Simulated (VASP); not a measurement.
# PtSe2 (P-3m1) in VASP: single point with PBE

Aim: the single point of PtSe2 with PBE.

All numbers are computed with VASP 6.6.1; they aren't measurements. Logs are shortened: lines on timing, memory, paths and dates and some standing lists are left out, and cuts for length are marked.

### Step 1. The cell of the first run

The structure is trigonal, space group P-3m1 (No. 164). The conventional cell has a = 3.717 Å, b = 3.717 Å, c = 5.820 Å, α = 90.00°, β = 90.00°, γ = 120.00°. Within 3.3 Å of Pt (site symmetry -3m) lie 6 Se at 2.52 Å. Within 3.4 Å of Se (site symmetry 3m) lie 3 Pt at 2.52 Å and 3 Se at 3.39 Å.

### Step 2. Single point, PBE

INCAR reads:

```
SYSTEM = PtSe2
PREC     = Accurate       ! precision mode
ENCUT    = 500            ! plane-wave cutoff, eV
EDIFF    = 1E-6           ! SCF threshold, eV
ISMEAR   = 0              ! smearing method
SIGMA    = 0.1            ! smearing width, eV
LREAL    = .FALSE.        ! projectors in reciprocal space
LASPH    = .TRUE.         ! aspherical terms in the spheres
NELM     = 120            ! most SCF steps
ALGO     = Normal         ! electronic algorithm
ISIF     = 2              ! what is computed and relaxed
LWAVE    = .FALSE.        ! write WAVECAR
LCHARG   = .FALSE.        ! write CHGCAR
GGA      = PE             ! functional
NBANDS   = 18             ! bands
GGA_COMPAT= .FALSE.
```

KPOINTS reads:

```
regular mesh
0
G
  6 6 4
  0 0 0
```

POSCAR reads:

```
PtSe2
1.0
    3.7173066100      0.0000000000      0.0000000000
   -1.8586533100      3.2192819100      0.0000000000
    0.0000000000      0.0000000000      5.8200740800
Pt Se
1 2
Direct
    0.0000000000      0.0000000000      0.0000000000
    0.6666666900      0.3333333400      0.7746118300
    0.3333333400      0.6666666900      0.2253881500
```

Potentials or basis: VASP PAW PBE potentials, release 64 (Pt, Se).

The run is started by

```sh
cat potpaw_PBE.64/Pt/POTCAR potpaw_PBE.64/Se/POTCAR > POTCAR
mpirun -np 1 vasp_std > vasp.out
```

OUTCAR:

```text
SYSTEM = PtSe2
   PREC = Accurate
   ENCUT = 500
   EDIFF = 1E-6
   ISMEAR = 0
   LREAL = .FALSE.
   LASPH = .TRUE.
   NELM = 120
   ISIF = 2
   GGA = PE

 ion  position               nearest neighbor table
   1  0.000  0.000  0.000-   3 2.52   3 2.52   2 2.52   2 2.52   3 2.52   2 2.52
   2  0.667  0.333  0.775-   1 2.52   1 2.52   1 2.52
   3  0.333  0.667  0.225-   1 2.52   1 2.52   1 2.52

  LATTYP: Found a hexagonal cell.
 ALAT       =     3.7173066100
 C/A-ratio  =     1.5656696341

  Lattice vectors:

 A1 = (   3.7173066100,   0.0000000000,   0.0000000000)
 A2 = (  -1.8586533100,   3.2192819100,   0.0000000000)
 A3 = (   0.0000000000,   0.0000000000,   5.8200740800)

Analysis of symmetry for initial positions (statically):
=====================================================================
 Subroutine PRICEL returns:
 Original cell was already a primitive cell.

 Routine SETGRP: Setting up the symmetry group for a
 hexagonal supercell.

 Subroutine GETGRP returns: Found 12 space group operations
 (whereof 12 operations were pure point group operations)
 out of a pool of 24 trial point group operations.

The static configuration has the point symmetry D_3d.

Analysis of symmetry for dynamics (positions and initial velocities):
=====================================================================
 Subroutine PRICEL returns:
 Original cell was already a primitive cell.

 Routine SETGRP: Setting up the symmetry group for a
 hexagonal supercell.

 Subroutine GETGRP returns: Found 12 space group operations
 (whereof 12 operations were pure point group operations)
 out of a pool of 24 trial point group operations.

The dynamic configuration has the point symmetry D_3d.

 Subroutine INISYM returns: Found 12 space group operations
 (whereof 12 operations are pure point group operations),
 and found     1 'primitive' translations

----------------------------------------------------------------------------------------

                                     Primitive cell

  volume of cell :      69.6492

  direct lattice vectors                    reciprocal lattice vectors
     3.717306610  0.000000000  0.000000000     0.269011977  0.155314140  0.000000000
    -1.858653310  3.219281910  0.000000000     0.000000000  0.310628279  0.000000000
     0.000000000  0.000000000  5.820074080     0.000000000  0.000000000  0.171819119

  length of vectors
     3.717306610  3.717306571  5.820074080     0.310628276  0.310628279  0.171819119

  position of ions in fractional coordinates (direct lattice)
     0.000000000  0.000000000  0.000000000
     0.666666690  0.333333340  0.774611830
     0.333333340  0.666666690  0.225388150

  ion indices of the primitive-cell ions
   primitive index   ion index
                 1           1
                 2           2
                 3           3

----------------------------------------------------------------------------------------

 KPOINTS: regular mesh

Automatic generation of k-mesh.
 Grid dimensions read from file:
 generate k-points for:    6    6    4

 Generating k-lattice:

  Cartesian coordinates                     Fractional coordinates (reciprocal lattice)
     0.044835329  0.025885690  0.000000000     0.166666667  0.000000000  0.000000000
     0.000000000  0.051771380  0.000000000     0.000000000  0.166666667  0.000000000
     0.000000000  0.000000000  0.042954780     0.000000000  0.000000000  0.250000000

  Length of vectors
     0.051771379  0.051771380  0.042954780

  Shift w.r.t. Gamma in fractional coordinates (k-lattice)
     0.000000000  0.000000000  0.000000000

 Subroutine IBZKPT returns following result:
 ===========================================

 Found     24 irreducible k-points:

 Following reciprocal coordinates:
            Coordinates               Weight
  0.000000  0.000000  0.000000      1.000000
  0.166667  0.000000  0.000000      6.000000
  0.333333 -0.000000  0.000000      6.000000
  0.500000  0.000000  0.000000      3.000000
  0.166667  0.166667  0.000000      6.000000
  0.333333  0.166667  0.000000     12.000000
[... 16 lines left out ...]
  0.333333  0.166667  0.500000     12.000000
  0.333333  0.333333  0.500000      2.000000
   k-points           NKPTS =     24   k-points in BZ     NKDIM =     24   number of bands    NBANDS=     18
   number of dos      NEDOS =    301   number of ions     NIONS =      3
   total plane-waves  NPLWV =  32928
   dimension x,y,z NGX =    28 NGY =   28 NGZ =   42
   dimension x,y,z NGXF=    56 NGYF=   56 NGZF=   84
   ions per type =               1   2
   NGX,Y,Z   is equivalent  to a cutoff of  12.52, 12.52, 12.00 a.u.
   NGXF,Y,Z  is equivalent  to a cutoff of  25.04, 25.04, 23.99 a.u.
 SYSTEM =  PtSe2
   PREC   = accura    normal or accurate (medium, high low for compatibility)
   ISTART =      0    job   : 0-new  1-cont  2-samecut
   ICHARG =      2    charge: 1-file 2-atom 10-const
   ISPIN  =      1    spin polarized calculation?
   LNONCOLLINEAR =      F non collinear calculations
   LSORBIT =      F    spin-orbit coupling
   LASPH  =      T    aspherical Exc in radial PAW
   ENCUT  =  500.0 eV  36.75 Ry    6.06 a.u.   6.78  6.78 10.61*2*pi/ulx,y,z
   NELM   =    120;   NELMIN=  2; NELMDL= -5     # of ELM steps
   EDIFF  = 0.1E-05   stopping-criterion for ELM
   LREAL  =      F    real-space projection
   EDIFFG = 0.1E-04   stopping-criterion for IOM
   NSW    =      0    number of steps for IOM
   IBRION =     -1    ionic relax: 0-MD 1-quasi-New 2-CG
   NFREE  =      0    steps in history (QN), initial steepest desc. (CG)
   ISIF   =      2    stress and relaxation
   ISYM   =      2    0-nonsym 1-usesym 2-fastsym
   POTIM  = 0.5000    time-step for ionic-motion
   TEBEG  =    0.0;   TEEND  =   0.0 temperature during run
   PSTRESS=    0.0 pullay stress
   NELECT =      22.0000    total number of electrons
   NUPDOWN=      -1.0000    fix difference up-down
   EMIN   =  10.00;   EMAX   =-10.00  energy-range for DOS
   EFERMI =   0.00;   METHOD = LEGACY
   ISMEAR =     0;   SIGMA  =   0.10  broadening in eV -4-tet -1-fermi 0-gaus
   EFERMI_NEDOS =   21; number of points for ismear=-14 and -15
   IALGO  =     38    algorithm
   IMIX   =      4    mixing-type and parameters
     AMIX     =   0.40;   BMIX     =  1.00
     AMIX_MAG =   1.60;   BMIX_MAG =  1.00
  volume/ion in A,a.u.               =      23.22       156.67
  Fermi-wavevector in a.u.,A,eV,Ry     =   1.114920  2.106894 16.912680  1.243047
  Thomas-Fermi vector in A             =   2.251520
   LORBIT       =      0    0 simple, 1 ext, 2 COOP (PROOUT), +10 PAW based schemes
   GGA     = PE    functional components
   LHFCALC =     F    Hartree Fock is set to
   AEXX    =    0.0000 exact exchange contribution
   IVDW    =     0    specifies the selected vdW correction
   LEPSILON=     F    determine dielectric tensor
   LRPA    =     F    only Hartree local field effects (RPA)
 non-spin polarized calculation
 Gauss-broadening in eV      SIGMA  =   0.10
  energy-cutoff  :      500.00
  volume of cell :       69.65
 maximum number of plane-waves:      1794
 NGX is ok and might be reduce to    28

 number of electron      22.0000002 magnetization

 Free energy of the ion-electron system (eV)
  ---------------------------------------------------
  ext. energy  EPLUGINS =         0.00000000
  ---------------------------------------------------
  free energy    TOTEN  =       -14.28050027 eV

  energy without entropy =      -14.28050026  energy(sigma->0) =      -14.28050027

 E-fermi :   4.9301     XC(G=0):  -9.7939

 val. band max:        4.5744176647   @ k =   0.0000   0.0000   0.0000
 cond. band min:       5.3117234189   @ k =   0.3333   0.3333   0.0000
 fundamental gap:      0.7373057542
 Fermi energy:         4.9300749664

 k-point     1 :       0.0000    0.0000    0.0000
  band No.  band energies     occupation
      1     -10.1408      2.00000
      2      -8.0855      2.00000
      3      -1.5556      2.00000
      4      -1.1171      2.00000
      5      -1.1171      2.00000
      6       1.1406      2.00000
[... 10 lines left out ...]
     17      12.4649      0.00000
     18      15.1941      0.00000

 k-point     2 :       0.1667    0.0000    0.0000
  band No.  band energies     occupation
      1      -9.8484      2.00000
      2      -8.1329      2.00000
      3      -1.2481      2.00000
      4      -1.0314      2.00000
      5      -0.9476      2.00000
      6       0.6549      2.00000
[... 10 lines left out ...]
     17      13.3993      0.00000
     18      14.0560      0.00000

 k-point     3 :       0.3333   -0.0000    0.0000
  band No.  band energies     occupation
      1      -9.1318      2.00000
      2      -8.2550      2.00000
      3      -1.3436      2.00000
      4      -0.6848      2.00000
      5      -0.4381      2.00000
      6      -0.1418      2.00000
[... 10 lines left out ...]
     17      13.3753      0.00000
     18      14.1137      0.00000

 k-point     4 :       0.5000    0.0000    0.0000
  band No.  band energies     occupation
      1      -8.5599      2.00000
      2      -8.4446      2.00000
      3      -2.0837      2.00000
      4      -0.6382      2.00000
      5      -0.0354      2.00000
      6       0.4822      2.00000
[... 10 lines left out ...]
     17      12.9050      0.00000
     18      14.9939      0.00000

 k-point     5 :       0.1667    0.1667    0.0000
  band No.  band energies     occupation
      1      -9.3393      2.00000
      2      -8.2129      2.00000
      3      -0.8676      2.00000
      4      -0.8524      2.00000
      5      -0.7371      2.00000
      6       0.1343      2.00000
[... 10 lines left out ...]
     17      13.1002      0.00000
     18      13.3163      0.00000

 k-point     6 :       0.3333    0.1667    0.0000
  band No.  band energies     occupation
      1      -8.6672      2.00000
      2      -8.3382      2.00000
      3      -1.6437      2.00000
      4      -0.7919      2.00000
      5      -0.1643      2.00000
      6       0.2773      2.00000
[... 10 lines left out ...]
     17      13.5772      0.00000
     18      14.3838      0.00000

 k-point     7 :       0.3333    0.3333    0.0000
  band No.  band energies     occupation
      1      -8.3913      2.00000
      2      -8.3913      2.00000
      3      -1.3879      2.00000
      4      -0.8697      2.00000
      5      -0.8697      2.00000
      6       0.4836      2.00000
[... 10 lines left out ...]
     17      13.9390      0.00000
     18      14.6768      0.00000

 k-point     8 :       0.0000    0.0000    0.2500
  band No.  band energies     occupation
      1     -10.0620      2.00000
      2      -8.2532      2.00000
      3      -1.1792      2.00000
      4      -1.1115      2.00000
      5      -1.1115      2.00000
      6       1.1377      2.00000
[... 10 lines left out ...]
     17      12.3645      0.00000
     18      14.0668      0.00000
[... 229 lines left out ...]
     17      13.1054      0.00000
     18      13.3553      0.00000

 k-point    20 :       0.3333   -0.0000    0.5000
  band No.  band energies     occupation
      1      -9.0046      2.00000
      2      -8.4037      2.00000
      3      -1.4999      2.00000
      4      -0.7663      2.00000
      5      -0.7127      2.00000
      6       0.3483      2.00000
[... 10 lines left out ...]
     17      13.9769      0.00000
     18      14.6806      0.00000

 k-point    21 :       0.5000    0.0000    0.5000
  band No.  band energies     occupation
      1      -8.6230      2.00000
      2      -8.3534      2.00000
      3      -2.1975      2.00000
      4      -0.6882      2.00000
      5      -0.1032      2.00000
      6       0.0890      2.00000
[... 10 lines left out ...]
     17      13.7107      0.00000
     18      14.5793      0.00000

 k-point    22 :       0.1667    0.1667    0.5000
  band No.  band energies     occupation
      1      -9.1901      2.00000
      2      -8.4114      2.00000
      3      -1.2173      2.00000
      4      -0.9388      2.00000
      5      -0.3836      2.00000
      6       0.3876      2.00000
[... 10 lines left out ...]
     17      13.2114      0.00000
     18      13.2451      0.00000

 k-point    23 :       0.3333    0.1667    0.5000
  band No.  band energies     occupation
      1      -8.6048      2.00000
      2      -8.3897      2.00000
      3      -1.7276      2.00000
      4      -0.9085      2.00000
      5      -0.2684      2.00000
      6       0.4492      2.00000
[... 10 lines left out ...]
     17      12.9759      0.00000
     18      14.2459      0.00000

 k-point    24 :       0.3333    0.3333    0.5000
  band No.  band energies     occupation
      1      -8.3862      2.00000
      2      -8.3862      2.00000
      3      -1.1988      2.00000
      4      -0.9692      2.00000
      5      -0.9692      2.00000
      6       0.5738      2.00000
[... 10 lines left out ...]
     17      12.3782      0.00000
     18      15.0442      0.00000

------------------------ aborting loop because EDIFF is reached ----------------------------------------

  FORCE on cell =-STRESS in cart. coord.  units (eV):
  Direction    XX          YY          ZZ          XY          YZ          ZX
  --------------------------------------------------------------------------------------
  -------------------------------------------------------------------------------------
  Total        1.2445397      1.2445397      0.5754697     -0.0000000      0.0000000      0.0000000
  in kB       28.6288199     28.6288190     13.2378405     -0.0000000      0.0000000      0.0000000
  external PRESSURE =      23.4984931 kB  Pullay stress =       0.0000000 kB

 VOLUME and BASIS-vectors are now :
 -----------------------------------------------------------------------------
  energy-cutoff  :      500.00
  volume of cell :       69.65
      direct lattice vectors                 reciprocal lattice vectors
     3.717306610  0.000000000  0.000000000     0.269011977  0.155314140  0.000000000
    -1.858653310  3.219281910  0.000000000     0.000000000  0.310628279  0.000000000
     0.000000000  0.000000000  5.820074080     0.000000000  0.000000000  0.171819119

 POSITION                                       TOTAL-FORCE (eV/Angst)
 -----------------------------------------------------------------------------------
      0.00000      0.00000      0.00000        -0.000000     -0.000000      0.000000
      1.85865      1.07309      4.50830        -0.000000     -0.000000     -0.136278
     -0.00000      2.14619      1.31178         0.000000      0.000000      0.136278
 -----------------------------------------------------------------------------------
    total drift:                               -0.000018     -0.000031      0.000044

  FREE ENERGIE OF THE ION-ELECTRON SYSTEM (eV)
  ---------------------------------------------------
  free  energy   TOTEN  =       -14.2805002675 eV

  energy  without entropy=      -14.2805002648  energy(sigma->0) =      -14.28050027
```

Wall time 21 s (1 thread of Intel Xeon 8481C, shared host); peak memory 0.19 GiB.

Results:

| Quantity | Value |
| --- | --- |
| Free energy | -14.2805 eV |
| Pressure | 2.3 GPa |
| Largest force | 0.136 eV/Å |
| Band gap on the k mesh | 0.74 eV (least direct gap 1.19 eV) |

Forces in eV/Å, atoms in the order of the input:
```
Pt   0.000  0.000  0.000
Se   0.000  0.000 -0.136
Se   0.000  0.000  0.136
```

Stress tensor (GPa, compression positive):
```
2.86 0.00 0.00
0.00 2.86 0.00
0.00 0.00 1.32
```

Caveat: spin-orbit coupling is left out, which moves the levels of the heavy elements; this functional lacks dispersion, which binds layers or chains, so the pressure and a relaxed spacing across them are unreliable.
